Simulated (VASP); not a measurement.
# Sn (Fm-3m) in VASP: further runs

Runs on Sn. Level: PBE. Tasks: single point.

All numbers are computed with VASP 6.6.1; they aren't measurements. Logs are shortened: lines on timing, memory, paths and dates and some standing lists are left out, and cuts for length are marked.

**1. The cell of the first run**

It takes space group Fm-3m (No. 225, cubic). Conventional cell: a = 4.848 Å, b = 4.848 Å, c = 4.848 Å, α = 90.00°, β = 90.00°, γ = 90.00°. Sn (site symmetry m-3m) has 12 Sn at 3.43 Å within 4.5 Å.

This isn't the form of Sn at room conditions, which is tetragonal (white tin).

**2. Single point, PBE**

Contents of INCAR:

```
ALGO     = Normal         # electronic algorithm
EDIFF    = 1E-7           # SCF threshold, eV
ENCUT    = 520            # plane-wave cutoff, eV
GGA      = PE             # functional
ISIF     = 2              # what is computed and relaxed
ISMEAR   = -1             # smearing method
LASPH    = T              # aspherical terms in the spheres
LCHARG   = T              # write CHGCAR
LELF     = T              # ELF
LREAL    = F              # projectors in reciprocal space
LVHAR    = T            
LWAVE    = F              # write WAVECAR
NBANDS   = 13             # bands
NELM     = 60             # most SCF steps
PREC     = Accurate       # precision mode
SIGMA    = 0.06122561905347299 # smearing width, eV
```

Contents of KPOINTS:

```
k-points
0
Gamma
  39 39 39
```

Contents of POSCAR:

```
Sn
1.0
    0.0000000000      2.4240107716      2.4240107716
    2.4240107716      0.0000000000      2.4240107716
    2.4240107716      2.4240107716      0.0000000000
Sn
1
Direct
    0.0000000000      0.0000000000      0.0000000000
```

Potentials or basis: VASP PAW PBE potentials, release 64 (Sn_d).

Started as:

```
$ cat potpaw_PBE.64/Sn_d/POTCAR > POTCAR
$ mpirun -np 1 vasp_std > vasp.out
```

OUTCAR:

```text
EDIFF = 1E-7
   ENCUT = 520
   GGA = PE
   ISIF = 2
   ISMEAR = -1
   LASPH = T
   LREAL = F
   NELM = 60
   PREC = Accurate

 ion  position               nearest neighbor table
   1  0.000  0.000  0.000-

  LATTYP: Found a face centered cubic cell.
 ALAT       =     4.8480215432

  Lattice vectors:

 A1 = (   0.0000000000,   2.4240107716,   2.4240107716)
 A2 = (   2.4240107716,   0.0000000000,   2.4240107716)
 A3 = (   2.4240107716,   2.4240107716,   0.0000000000)

Analysis of symmetry for initial positions (statically):
=====================================================================
 Subroutine PRICEL returns:
 Original cell was already a primitive cell.

 Routine SETGRP: Setting up the symmetry group for a
 face centered cubic supercell.

 Subroutine GETGRP returns: Found 48 space group operations
 (whereof 48 operations were pure point group operations)
 out of a pool of 48 trial point group operations.

The static configuration has the point symmetry O_h .

Analysis of symmetry for dynamics (positions and initial velocities):
=====================================================================
 Subroutine PRICEL returns:
 Original cell was already a primitive cell.

 Routine SETGRP: Setting up the symmetry group for a
 face centered cubic supercell.

 Subroutine GETGRP returns: Found 48 space group operations
 (whereof 48 operations were pure point group operations)
 out of a pool of 48 trial point group operations.

The dynamic configuration has the point symmetry O_h .

 Subroutine INISYM returns: Found 48 space group operations
 (whereof 48 operations are pure point group operations),
 and found     1 'primitive' translations

----------------------------------------------------------------------------------------

                                     Primitive cell

  volume of cell :      28.4861

  direct lattice vectors                    reciprocal lattice vectors
     0.000000000  2.424010772  2.424010772    -0.206269710  0.206269710  0.206269710
     2.424010772  0.000000000  2.424010772     0.206269710 -0.206269710  0.206269710
     2.424010772  2.424010772  0.000000000     0.206269710  0.206269710 -0.206269710

  length of vectors
     3.428068909  3.428068909  3.428068909     0.357269619  0.357269619  0.357269619

  position of ions in fractional coordinates (direct lattice)
     0.000000000  0.000000000  0.000000000

  ion indices of the primitive-cell ions
   primitive index   ion index
                 1           1

----------------------------------------------------------------------------------------

 KPOINTS: k-points

Automatic generation of k-mesh.
 Grid dimensions read from file:
 generate k-points for:   39   39   39

 Generating k-lattice:

  Cartesian coordinates                     Fractional coordinates (reciprocal lattice)
    -0.005288967  0.005288967  0.005288967     0.025641026  0.000000000  0.000000000
     0.005288967 -0.005288967  0.005288967     0.000000000  0.025641026  0.000000000
     0.005288967  0.005288967 -0.005288967     0.000000000  0.000000000  0.025641026

  Length of vectors
     0.009160759  0.009160759  0.009160759

  Shift w.r.t. Gamma in fractional coordinates (k-lattice)
     0.000000000  0.000000000  0.000000000

 Subroutine IBZKPT returns following result:
 ===========================================

 Found   1540 irreducible k-points:

 Following reciprocal coordinates:
            Coordinates               Weight
  0.000000  0.000000  0.000000      1.000000
  0.025641  0.000000  0.000000      8.000000
  0.051282  0.000000  0.000000      8.000000
  0.076923  0.000000  0.000000      8.000000
  0.102564  0.000000  0.000000      8.000000
  0.128205  0.000000  0.000000      8.000000
[... 16 lines left out ...]
  0.076923  0.025641  0.000000     24.000000
  0.102564  0.025641  0.000000     24.000000
 [... further k-points ...]
   k-points           NKPTS =   1540   k-points in BZ     NKDIM =   1540   number of bands    NBANDS=     13
   number of dos      NEDOS =    301   number of ions     NIONS =      1
   total plane-waves  NPLWV =  21952
   dimension x,y,z NGX =    28 NGY =   28 NGZ =   28
   dimension x,y,z NGXF=    56 NGYF=   56 NGZF=   56
   ions per type =               1
   NGX,Y,Z   is equivalent  to a cutoff of  13.58, 13.58, 13.58 a.u.
   NGXF,Y,Z  is equivalent  to a cutoff of  27.16, 27.16, 27.16 a.u.
 SYSTEM =  unknown system
   PREC   = accura    normal or accurate (medium, high low for compatibility)
   ISTART =      0    job   : 0-new  1-cont  2-samecut
   ICHARG =      2    charge: 1-file 2-atom 10-const
   ISPIN  =      1    spin polarized calculation?
   LNONCOLLINEAR =      F non collinear calculations
   LSORBIT =      F    spin-orbit coupling
   LASPH  =      T    aspherical Exc in radial PAW
   ENCUT  =  520.0 eV  38.22 Ry    6.18 a.u.   6.37  6.37  6.37*2*pi/ulx,y,z
   NELM   =     60;   NELMIN=  2; NELMDL= -5     # of ELM steps
   EDIFF  = 0.1E-06   stopping-criterion for ELM
   LREAL  =      F    real-space projection
   EDIFFG = 0.1E-05   stopping-criterion for IOM
   NSW    =      0    number of steps for IOM
   IBRION =     -1    ionic relax: 0-MD 1-quasi-New 2-CG
   NFREE  =      0    steps in history (QN), initial steepest desc. (CG)
   ISIF   =      2    stress and relaxation
   ISYM   =      2    0-nonsym 1-usesym 2-fastsym
   POTIM  = 0.5000    time-step for ionic-motion
   TEBEG  =    0.0;   TEEND  =   0.0 temperature during run
   PSTRESS=    0.0 pullay stress
   NELECT =      14.0000    total number of electrons
   NUPDOWN=      -1.0000    fix difference up-down
   EMIN   =  10.00;   EMAX   =-10.00  energy-range for DOS
   EFERMI =   0.00;   METHOD = LEGACY
   ISMEAR =    -1;   SIGMA  =   0.06  broadening in eV -4-tet -1-fermi 0-gaus
   EFERMI_NEDOS =   21; number of points for ismear=-14 and -15
   IALGO  =     38    algorithm
   IMIX   =      4    mixing-type and parameters
     AMIX     =   0.40;   BMIX     =  1.00
     AMIX_MAG =   1.60;   BMIX_MAG =  1.00
  volume/ion in A,a.u.               =      28.49       192.23
  Fermi-wavevector in a.u.,A,eV,Ry     =   1.291932  2.441397 22.709322  1.669088
  Thomas-Fermi vector in A             =   2.423671
   LORBIT       =      0    0 simple, 1 ext, 2 COOP (PROOUT), +10 PAW based schemes
   GGA     = PE    functional components
   LHFCALC =     F    Hartree Fock is set to
   AEXX    =    0.0000 exact exchange contribution
   IVDW    =     0    specifies the selected vdW correction
   LEPSILON=     F    determine dielectric tensor
   LRPA    =     F    only Hartree local field effects (RPA)
 non-spin polarized calculation
  energy-cutoff  :      520.00
  volume of cell :       28.49
 maximum number of plane-waves:       785
 NGX is ok and might be reduce to    28

 number of electron      13.9999996 magnetization

 Free energy of the ion-electron system (eV)
  ---------------------------------------------------
  ext. energy  EPLUGINS =         0.00000000
  ---------------------------------------------------
  free energy    TOTEN  =        -3.78750973 eV

  energy without entropy =       -3.78059939  energy(sigma->0) =       -3.78405456

 E-fermi :   7.6102     XC(G=0): -10.1453

 val. band max:        7.6067060751   @ k =   0.3590   0.1538   0.0513
 cond. band min:       7.6154578248   @ k =  -0.4359   0.3846   0.1282
 fundamental gap:      0.0087517497
 Fermi energy:         7.6102330698

 k-point     1 :       0.0000    0.0000    0.0000
  band No.  band energies     occupation
      1     -13.9602      2.00000
      2     -13.9602      2.00000
      3     -13.9602      2.00000
      4     -13.8944      2.00000
      5     -13.8944      2.00000
      6      -3.2182      2.00000
      7      14.9046      0.00000
      8      14.9046      0.00000
      9      14.9046      0.00000
     10      18.1356      0.00000
     11      19.1340      0.00000
     12      19.1340      0.00000
     13      19.1340      0.00000

 k-point     2 :       0.0256    0.0000    0.0000
  band No.  band energies     occupation
      1     -13.9601      2.00000
      2     -13.9597      2.00000
      3     -13.9597      2.00000
      4     -13.8944      2.00000
      5     -13.8944      2.00000
      6      -3.2052      2.00000
      7      14.7447      0.00000
      8      14.8834      0.00000
      9      14.8834      0.00000
     10      17.9692      0.00000
     11      19.1706      0.00000
     12      19.1706      0.00000
     13      19.4293      0.00000

 k-point     3 :       0.0513    0.0000    0.0000
  band No.  band energies     occupation
      1     -13.9600      2.00000
      2     -13.9582      2.00000
      3     -13.9582      2.00000
      4     -13.8945      2.00000
      5     -13.8945      2.00000
      6      -3.1662      2.00000
      7      14.3083      0.00000
      8      14.8223      0.00000
      9      14.8223      0.00000
     10      17.7259      0.00000
     11      19.2771      0.00000
     12      19.2771      0.00000
     13      19.9864      0.00000
[... 305 lines left out ...]
 k-point    23 :       0.0769    0.0256    0.0000
  band No.  band energies     occupation
      1     -13.9609      2.00000
      2     -13.9561      2.00000
      3     -13.9556      2.00000
      4     -13.8959      2.00000
      5     -13.8932      2.00000
      6      -3.1141      2.00000
      7      13.9041      0.00000
      8      14.5660      0.00000
      9      14.8119      0.00000
     10      17.5110      0.00000
     11      19.3356      0.00000
     12      19.6067      0.00000
     13      20.4255      0.00000

 k-point    24 :       0.1026    0.0256    0.0000
  band No.  band energies     occupation
      1     -13.9606      2.00000
      2     -13.9535      2.00000
      3     -13.9528      2.00000
      4     -13.8962      2.00000
      5     -13.8926      2.00000
      6      -3.0318      2.00000
      7      13.2151      0.00000
      8      14.4154      0.00000
      9      14.7425      0.00000
     10      17.3946      0.00000
     11      19.4381      0.00000
     12      19.8479      0.00000
     13      20.7899      0.00000

 [... further k-points ...]

------------------------ aborting loop because EDIFF is reached ----------------------------------------

  FORCE on cell =-STRESS in cart. coord.  units (eV):
  Direction    XX          YY          ZZ          XY          YZ          ZX
  --------------------------------------------------------------------------------------
  -------------------------------------------------------------------------------------
  Total       -0.1473606     -0.1473606     -0.1473606      0.0000000      0.0000000     -0.0000000
  in kB       -8.2881641     -8.2881641     -8.2881641      0.0000000      0.0000000     -0.0000000
  external PRESSURE =      -8.2881641 kB  Pullay stress =       0.0000000 kB

 VOLUME and BASIS-vectors are now :
 -----------------------------------------------------------------------------
  energy-cutoff  :      520.00
  volume of cell :       28.49
      direct lattice vectors                 reciprocal lattice vectors
     0.000000000  2.424010772  2.424010772    -0.206269710  0.206269710  0.206269710
     2.424010772  0.000000000  2.424010772     0.206269710 -0.206269710  0.206269710
     2.424010772  2.424010772  0.000000000     0.206269710  0.206269710 -0.206269710

 POSITION                                       TOTAL-FORCE (eV/Angst)
 -----------------------------------------------------------------------------------
      0.00000      0.00000      0.00000         0.000000      0.000000      0.000000
 -----------------------------------------------------------------------------------
    total drift:                               -0.000000     -0.000000     -0.000000

  FREE ENERGIE OF THE ION-ELECTRON SYSTEM (eV)
  ---------------------------------------------------
  free  energy   TOTEN  =        -3.7875097337 eV

  energy  without entropy=       -3.7805993870  energy(sigma->0) =       -3.78405456
```

It took 7.8 min on 1 thread of Oxide Virtual Turin-like, shared host; peak memory 0.57 GiB.

Results:

```
Free energy            : -3.7875 eV
Pressure               : -0.8 GPa
Band gap on the k mesh : zero (bands 7 and 8 overlap by 9.20 eV)
```

Caveat: spin-orbit coupling is left out, which moves the levels of the heavy elements.

[end of part 1 of 2]
